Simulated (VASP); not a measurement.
PbS: single point with PBE

PbS:

```
CELL_PARAMETERS angstrom
4.23093 0.00000 0.00000
0.00000 4.23093 0.00000
0.00000 0.00000 6.02930
ATOMIC_POSITIONS crystal
Pb 0.00000 0.00000 0.00000
Pb 0.50000 0.50000 0.50000
S 0.50000 0.50000 0.00000
S 0.00000 0.00000 0.50000
```

```yaml
Program: VASP 6.6.1
Task: single point
Functional: PBE
Potentials_or_basis: VASP PAW PBE potentials, release 64 (Pb_d, S)
Cutoff: 500 eV
k_mesh: 4 × 4 × 4
Occupations: gaussian, width 0.1 eV
Spin: no spin polarisation
```

| Item | Value |
| --- | --- |
| Pressure | 0.3 GPa |
| Band gap on the k mesh | 0.48 eV |

Stress tensor (GPa, compression positive):
```
 0.65  0.00  0.00
 0.00  0.65  0.00
 0.00  0.00 -0.30
```

Levels at points of the mesh, in eV from the valence-band top:
```
           k point  band 16  band 17  band 18  band 19  band 20  band 21  band 22  band 23  band 24  band 25
(0.00, 0.00, 0.00)    -3.18    -3.18    -1.99    -1.99    -1.93     4.06     5.03     5.20     5.20     5.44
(0.50, 0.00, 0.00)    -3.42    -1.71    -1.71    -0.69    -0.69     1.49     1.49     2.51     2.51     4.22
(0.50, 0.50, 0.00)    -4.88    -3.23    -3.23    -3.16    -3.16     4.03     4.03     5.49     5.49     5.52
(0.00, 0.00, 0.50)    -2.61    -2.61    -2.61    -1.64    -1.64     2.45     2.45     4.91     4.91     4.95
(0.50, 0.00, 0.50)    -1.61    -1.60    -1.60     0.00     0.00     0.48     0.48     2.04     2.04     2.09
(0.50, 0.50, 0.50)    -4.16    -4.16    -4.16    -0.96    -0.96     2.21     2.21     4.72     4.72     4.72
```

Wall time 64 s on 1 thread of Intel Xeon 8259CL, on a shared host, peak memory 0.23 GiB.

Caveat: spin-orbit coupling is left out, which moves the levels of the heavy elements. A k mesh can miss the band edges.
